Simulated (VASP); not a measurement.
Al:

```
Al
1.0
     4.17150    0.00000    0.00000
     0.00000    4.17150    0.00000
     0.00000    0.00000    4.17150
Al
4
Cartesian
  0.0000 0.0000 0.0000
  0.0000 2.0857 2.0857
  2.0857 0.0000 2.0857
  2.0857 2.0857 0.0000
```

```yaml
Program: VASP 6.6.1
Task: relaxation of cell and atoms
Functional: PBE
Potentials_or_basis: VASP PAW PBE potentials, release 64 (Al)
Cutoff: 500 eV
k_mesh: 6 × 6 × 6
Occupations: methfessel-paxton, width 0.27 eV
Spin: no spin polarisation
```

At the start: pressure -5.9 GPa; volume 18.15 Å³/atom.

Q: Where does the relaxation end?

A: Over 3 steps the energy falls by 31.7 meV/atom and the volume is 16.56 Å³/atom (-8.8 %); space group Fm-3m (No. 225, to 0.1 Å) before and after.

Step by step:
```
step  energy change (eV)  largest force (eV/Å)  pressure (GPa)  volume (Å³)
   1              0.0000                0.0000           -5.91        72.59
   2             -0.1258                0.0000            0.55        65.78
   3             -0.1266                0.0000            0.01        66.23
```

Final structure:
```cif
data_structure
_symmetry_space_group_name_H-M 'P 1'
_symmetry_Int_Tables_number 1
_cell_length_a 4.0459
_cell_length_b 4.0459
_cell_length_c 4.0459
_cell_angle_alpha 90.000
_cell_angle_beta 90.000
_cell_angle_gamma 90.000
_cell_volume 66.23
loop_
_atom_site_label
_atom_site_type_symbol
_atom_site_fract_x
_atom_site_fract_y
_atom_site_fract_z
_atom_site_occupancy
Al1 Al 0.00000 0.00000 0.00000 1
Al2 Al 0.00000 0.50000 0.50000 1
Al3 Al 0.50000 0.00000 0.50000 1
Al4 Al 0.50000 0.50000 0.00000 1
```

Cost: the PBE cell relaxation behind this (4 atoms in its input) took 18 s on one MPI rank of Intel Xeon 8481C. Command: `mpirun -np 1 vasp_std > vasp.out`. The host was shared, so the time is rough.
